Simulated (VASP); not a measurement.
# Mg33O32 (a cell with a defect) in VASP: further runs

The runs below take Mg33O32 (a cell with a defect) through single point, relaxation of the atoms, with HSE06, PBEsol.

Program: VASP 6.6.1. These are calculated values, not measurements. Logs are shortened: lines on timing, memory, paths and dates and some standing lists are left out, and cuts for length are marked.

## 1. The cell of the first run

The cell holds a defect, 65 atoms: a = 8.429 Å, b = 8.429 Å, c = 8.429 Å, α = 90.00°, β = 90.00°, γ = 90.00°.

## 2. Single point, HSE06

The input, POSCAR:

```
Mg33O32
1.0
    8.4288080000      0.0000000000      0.0000000000
    0.0000000000      8.4288080000      0.0000000000
    0.0000000000      0.0000000000      8.4288080000
O Mg
32 33
Direct
    0.2506210000      0.9995330000      0.0001880000
    0.2469880000      0.9921830000      0.5033040000
    0.2471010000      0.5027230000      0.9928740000
    0.2471750000      0.5018180000      0.5022490000
    0.7508740000      0.9992090000      0.9998170000
    0.7505470000      0.9993450000      0.4999260000
    0.7505410000      0.4993430000      0.9999740000
    0.7579440000      0.5028630000      0.5033550000
    0.0003650000      0.2498980000      0.9999730000
    0.9924600000      0.2465720000      0.5033960000
    0.9999600000      0.7501090000      0.9997190000
    0.0003840000      0.7495300000      0.5000180000
    0.5034660000      0.2463730000      0.9918320000
    0.5037310000      0.2452890000      0.5057760000
    0.5000960000      0.7496980000      0.9998270000
    0.5032470000      0.7576210000      0.5034150000
    0.0004100000      0.9993710000      0.2505120000
    0.9999530000      0.9991140000      0.7507300000
    0.9925670000      0.5027860000      0.2471620000
    0.0004180000      0.4993770000      0.7501600000
    0.5034500000      0.9912870000      0.2468510000
    0.5000440000      0.9992050000      0.7503560000
    0.5035190000      0.5049690000      0.2461470000
    0.5032130000      0.5029030000      0.7581350000
    0.2453440000      0.2469160000      0.2472800000
    0.2469380000      0.2466620000      0.7580280000
    0.2470430000      0.7573120000      0.2472000000
    0.2505390000      0.7494670000      0.7501400000
    0.7587050000      0.2463650000      0.2468260000
    0.7507130000      0.2498890000      0.7503800000
    0.7507150000      0.7497270000      0.2504610000
    0.7507510000      0.7499100000      0.7505330000
    0.0002720000      0.9993870000      0.0000320000
    0.9946440000      0.9937930000      0.5010000000
    0.9947680000      0.5003750000      0.9945100000
    0.9997130000      0.5001890000      0.5007870000
    0.5009260000      0.9932470000      0.9938460000
    0.5009030000      0.9991560000      0.5010300000
    0.5008990000      0.5004260000      0.9997060000
    0.5316600000      0.5316640000      0.5321000000
    0.2495930000      0.2490930000      0.9998520000
    0.2188420000      0.2188570000      0.5315920000
    0.2496130000      0.7552030000      0.9945670000
    0.2496240000      0.7500120000      0.5007000000
    0.7567470000      0.2490560000      0.9938790000
    0.7505100000      0.2489000000      0.5009360000
    0.7506170000      0.7497560000      0.9999710000
    0.7563290000      0.7554810000      0.5008700000
    0.2496610000      0.9993120000      0.2497300000
    0.2496080000      0.9938390000      0.7559310000
    0.2191740000      0.5306800000      0.2197460000
    0.2496990000      0.5000690000      0.7505220000
    0.7567210000      0.9932920000      0.2496690000
    0.7505820000      0.9993520000      0.7503630000
    0.7505240000      0.5003110000      0.2495200000
    0.7562970000      0.5002660000      0.7560670000
    0.9996690000      0.2490230000      0.2496090000
    0.9946150000      0.2489350000      0.7559920000
    0.9947450000      0.7552700000      0.2495560000
    0.0001950000      0.7497540000      0.7503960000
    0.5336040000      0.2163540000      0.2168210000
    0.5009210000      0.2488430000      0.7508000000
    0.5009090000      0.7502490000      0.2494290000
    0.5009400000      0.7555200000      0.7561170000
    0.3778420000      0.3730740000      0.3741780000
```

The input, INCAR.step1:

```
SYSTEM = Mg33O32
ALGO = Normal
EDIFF = 1E-5
ENCUT = 520
GGA = PE
ISIF = 2
ISMEAR = -1
ISYM = 0
LASPH = .TRUE.
LREAL = Auto
LUSENCCL = .FALSE.
LWAVE = .TRUE.
NBANDS = 167
NELM = 60
PREC = Accurate
SIGMA = 0.05
```

The input, INCAR.step2:

```
SYSTEM = Mg33O32
ALGO = Normal
EDIFF = 1E-6
ENCUT = 520
GGA = PE
HFSCREEN = 0.2079
ISIF = 2
ISMEAR = -1
ISTART = 1
ISYM = 0
LASPH = .TRUE.
LCHARG = .TRUE.
LELF = .TRUE.
LHFCALC = .TRUE.
LREAL = Auto
LUSENCCL = .FALSE.
LVHAR = .TRUE.
LWAVE = .FALSE.
NBANDS = 167
NELM = 60
PREC = Accurate
PRECFOCK = Fast
SIGMA = 0.05
```

The input, KPOINTS:

```
Automatic mesh
0
Gamma
  1 1 1
  0.25 0.25 0.25
```

Potentials or basis: VASP PAW PBE potentials, release 64 (O, Mg).

Command:

```bash
$ cat potpaw_PBE.64/O/POTCAR potpaw_PBE.64/Mg/POTCAR > POTCAR
$ cp INCAR.step1 INCAR
$ mpirun -np 1 vasp_std > vasp.out
$ cp INCAR.step2 INCAR
$ mpirun -np 1 vasp_std > vasp.out
```

OUTCAR:

```text
SYSTEM = Mg33O32
   EDIFF = 1E-6
   ENCUT = 520
   GGA = PE
   HFSCREEN = 0.2079
   ISIF = 2
   ISMEAR = -1
   ISTART = 1
   ISYM = 0
   LASPH = .TRUE.
   LHFCALC = .TRUE.
   LREAL = Auto
   NELM = 60
   PREC = Accurate
   PRECFOCK = Fast

 ion  position               nearest neighbor table
   1  0.251  1.000  0.000-  50 2.06  43 2.06  49 2.10  41 2.10  33 2.11  37 2.11
   2  0.247  0.992  0.503-  42 1.94  44 2.04  34 2.13  50 2.13  49 2.14  38 2.14
   3  0.247  0.503  0.993-  51 1.94  52 2.04  35 2.13  43 2.13  41 2.14  39 2.14
   4  0.247  0.502  0.502-  65 1.89  36 2.09  44 2.09  52 2.09  51 2.41  42 2.41  40 2.42
   5  0.751  0.999  1.000-  33 2.10  47 2.10  54 2.10  45 2.11  53 2.11  37 2.11
   6  0.751  0.999  0.500-  48 2.06  34 2.06  46 2.10  38 2.10  53 2.11  54 2.11
   7  0.751  0.499  1.000-  56 2.06  35 2.06  55 2.10  39 2.10  47 2.11  45 2.11
   8  0.758  0.503  0.503-  40 1.94  36 2.04  48 2.13  56 2.13  55 2.14  46 2.14
   9  0.000  0.250  1.000-  45 2.05  58 2.06  41 2.10  57 2.10  33 2.11  35 2.11
  10  0.992  0.247  0.503-  42 1.94  46 2.04  58 2.13  34 2.13  36 2.14  57 2.14
  11  1.000  0.750  1.000-  33 2.10  60 2.10  47 2.10  43 2.11  35 2.11  59 2.11
  12  0.000  0.750  0.500-  48 2.06  34 2.06  44 2.10  36 2.10  60 2.11  59 2.11
  13  0.503  0.246  0.992-  61 1.93  62 2.03  37 2.13  45 2.14  41 2.14  39 2.14
  14  0.504  0.245  0.506-  65 1.88  62 2.07  38 2.08  46 2.08  42 2.42  40 2.44  61 2.46
  15  0.500  0.750  1.000-  37 2.05  64 2.05  39 2.10  63 2.10  47 2.11  43 2.11
  16  0.503  0.758  0.503-  40 1.93  38 2.04  64 2.13  48 2.13  44 2.14  63 2.14
  17  0.000  0.999  0.251-  53 2.05  59 2.06  49 2.10  57 2.10  33 2.11  34 2.11
[... 67 lines left out ...]
  59  0.995  0.755  0.250-  31 2.06  17 2.06  11 2.11  12 2.11  27 2.13  19 2.13  51 2.69  53 2.84
                            48 2.92  34 2.92  33 2.94  47 2.94  49 2.97  55 2.98  44 3.02  36 3.02
  60  0.000  0.750  0.750-  11 2.10  18 2.10  32 2.10  28 2.11  20 2.11  12 2.11  56 2.94  48 2.94
                            34 2.94  35 2.94  50 2.94  43 2.94  44 2.97  47 2.97  36 2.98  52 2.98
  61  0.534  0.216  0.217-  13 1.93  21 1.93  29 1.93  65 2.29  25 2.46  23 2.46  14 2.46  37 2.67
                            45 2.67  53 2.67  55 3.02  41 3.03  49 3.03  46 3.03  39 3.03  38 3.03
  62  0.501  0.249  0.751-  13 2.03  14 2.07  22 2.10  30 2.11  26 2.14  24 2.14  37 2.97  45 2.97
                            54 2.97  46 2.98  38 2.98  41 2.98  39 2.98  52 2.99  50 3.02  56 3.02
  63  0.501  0.750  0.249-  21 2.03  23 2.07  15 2.10  31 2.11  27 2.14  16 2.14  37 2.97  53 2.97
                            47 2.98  39 2.98  55 2.98  49 2.98  38 2.98  44 3.00  43 3.02  51 3.02
  64  0.501  0.756  0.756-  22 2.05  15 2.05  32 2.11  28 2.11  24 2.13  16 2.13  40 2.68  37 2.83
                            50 2.92  43 2.92  54 2.94  47 2.94  39 2.97  38 2.97  52 3.02  44 3.02
  65  0.378  0.373  0.374-  14 1.88  25 1.88  23 1.88   4 1.89  61 2.29  40 2.29  42 2.29  51 2.29
                            46 3.48  55 3.48  38 3.49  39 3.49  49 3.49  41 3.50  62 3.50  63 3.51

IMPORTANT INFORMATION: All symmetrisations will be switched off!
NOSYMM: (Re-)initialisation of all symmetry stuff for point group C_1.

[... 227 lines left out ...]
   ENCUT4O =  -1.0   cutoff for four orbital integrals eV
   NKREDX  =     1    reduce k-point grid by
   NKREDY  =     1    reduce k-point grid by
   NKREDZ  =     1    reduce k-point grid by
   AEXX    =    0.2500 exact exchange contribution
   HFSCREEN=    0.2079 screening length (either q_TF or 0.3 A-1)
   HFSCREENC=   0.2079 screening length for correlation (either q_TF or 0.3 A-1)
   ENCUTFOCK=  -1.0 apply spherical cutoff to Coloumb kernel
   IVDW    =     0    specifies the selected vdW correction
   LEPSILON=     F    determine dielectric tensor
   LRPA    =     F    only Hartree local field effects (RPA)
 non-spin polarized calculation
  energy-cutoff  :      520.00
  volume of cell :      598.82
 maximum number of plane-waves:     16125
 NGX is ok and might be reduce to    64

 number of electron     257.9999967 magnetization

 Free energy of the ion-electron system (eV)
  ---------------------------------------------------
  ext. energy  EPLUGINS =         0.00000000
  ---------------------------------------------------
  free energy    TOTEN  =      -444.19684692 eV

  energy without entropy =     -444.19684582  energy(sigma->0) =     -444.19684637

 E-fermi :   9.5386     XC(G=0):  -9.1657

 val. band max:        8.7958754241   @ k =  -0.2500   0.2500   0.2500
 cond. band min:      10.2665099831   @ k =  -0.2500   0.2500   0.2500
 fundamental gap:      1.4706345590
 Fermi energy:         9.5386229826

 k-point     1 :       0.2500    0.2500    0.2500
  band No.  band energies     occupation
      1     -16.6637      2.00000
      2     -16.2726      2.00000
      3     -16.2699      2.00000
      4     -16.2535      2.00000
      5     -15.9521      2.00000
      6     -15.9456      2.00000
[... 565 lines left out ...]
    140      12.3513      0.00000
    141      12.4883      0.00000
 [bands above 141 left out]

------------------------ aborting loop because EDIFF is reached ----------------------------------------

  FORCE on cell =-STRESS in cart. coord.  units (eV):
  Direction    XX          YY          ZZ          XY          YZ          ZX
  --------------------------------------------------------------------------------------
  -------------------------------------------------------------------------------------
  Total       33.8684634     33.8670764     33.8923845     -0.0193455      0.0752355     -0.0492159
  in kB       90.6165644     90.6128532     90.6805663     -0.0517596      0.2012959     -0.1316794
  external PRESSURE =      90.6366613 kB  Pullay stress =       0.0000000 kB

 VOLUME and BASIS-vectors are now :
 -----------------------------------------------------------------------------
  energy-cutoff  :      520.00
  volume of cell :      598.82
      direct lattice vectors                 reciprocal lattice vectors
     8.428808000  0.000000000  0.000000000     0.118640738  0.000000000  0.000000000
     0.000000000  8.428808000  0.000000000     0.000000000  0.118640738  0.000000000
     0.000000000  0.000000000  8.428808000     0.000000000  0.000000000  0.118640738

 POSITION                                       TOTAL-FORCE (eV/Angst)
 -----------------------------------------------------------------------------------
      2.11244      8.42487      0.00158        -0.013561     -0.053789     -0.051996
      2.08181      8.36292      4.24225        -0.052272     -0.015293      0.059866
      2.08277      4.23736      8.36874        -0.056062      0.054503     -0.010463
      2.08339      4.22973      4.23336        -0.071713      0.074898      0.064574
      6.32897      8.42214      8.42727         0.016365     -0.026582     -0.027194
      6.32622      8.42329      4.21378         0.059684     -0.049269      0.018401
[... 57 lines left out ...]
      4.22233      6.36813      6.37317        -0.017431     -0.014527     -0.014215
      3.18476      3.14457      3.15387         0.037481     -0.004120     -0.006745
 -----------------------------------------------------------------------------------
    total drift:                                0.023384     -0.031828      0.041724

  FREE ENERGIE OF THE ION-ELECTRON SYSTEM (eV)
  ---------------------------------------------------
  free  energy   TOTEN  =      -444.1968469199 eV

  energy  without entropy=     -444.1968458165  energy(sigma->0) =     -444.19684637
```

Wall time 57 min (1 × NVIDIA H100 80GB with 1 thread of AMD EPYC 7R13 (Zen 3), shared host); peak memory 1.6 GiB.

What came out:

```
Free energy            : -444.1968 eV
Pressure               : 9.1 GPa
Largest force          : 0.150 eV/Å
Band gap on the k mesh : 1.47 eV
```

Forces in eV/Å, atoms in the order of the input:
```
O   -0.014 -0.054 -0.052
O   -0.052 -0.015  0.060
O   -0.056  0.055 -0.010
O   -0.072  0.075  0.065
O    0.016 -0.027 -0.027
O    0.060 -0.049  0.018
O    0.059  0.015 -0.045
O    0.013  0.052  0.058
O   -0.050 -0.013 -0.053
O   -0.001 -0.043  0.057
O   -0.017  0.009 -0.018
O   -0.035  0.046  0.014
O    0.050 -0.052 -0.023
O    0.041 -0.050  0.085
O    0.009  0.061 -0.048
O    0.041  0.001  0.056
O   -0.046 -0.058 -0.011
O   -0.019 -0.026  0.011
O    0.006  0.058 -0.044
O   -0.036  0.013  0.049
O    0.052 -0.022 -0.049
O    0.011 -0.056  0.057
O    0.031  0.088 -0.054
O    0.046  0.055 -0.001
O   -0.111 -0.068 -0.074
O   -0.051 -0.047 -0.004
O   -0.056 -0.004 -0.040
O   -0.016  0.043  0.042
O    0.017 -0.053 -0.045
O    0.056 -0.018  0.045
O    0.056  0.044 -0.013
O    0.032  0.027  0.026
Mg   0.015  0.020  0.019
Mg   0.012  0.019 -0.026
Mg   0.008 -0.023  0.013
Mg   0.004 -0.011 -0.011
Mg  -0.019  0.012  0.014
Mg  -0.008  0.018 -0.014
Mg  -0.007 -0.010  0.021
Mg   0.015  0.004  0.005
Mg   0.007  0.007  0.030
Mg   0.003 -0.002 -0.018
Mg   0.020 -0.008  0.006
Mg   0.013 -0.005 -0.003
Mg  -0.010  0.018  0.008
Mg  -0.013  0.013 -0.005
Mg  -0.019 -0.017  0.020
Mg  -0.021 -0.017 -0.023
Mg   0.003  0.029  0.002
Mg   0.018  0.009 -0.010
Mg   0.003 -0.015 -0.008
Mg   0.008  0.000  0.000
Mg  -0.009  0.007  0.013
Mg  -0.018  0.020 -0.015
Mg  -0.013 -0.001  0.009
Mg  -0.018 -0.020 -0.017
Mg   0.015  0.001  0.000
Mg   0.004  0.016 -0.010
Mg   0.000 -0.005  0.012
Mg   0.015 -0.015 -0.015
Mg   0.000 -0.010 -0.010
Mg   0.003  0.008 -0.005
Mg   0.005 -0.009  0.005
Mg  -0.017 -0.015 -0.014
Mg   0.037 -0.004 -0.007
```

Caveat: the PAW data sets were made with another functional, which shifts forces and pressure a little.

(Part 1 of 2 ends here.)
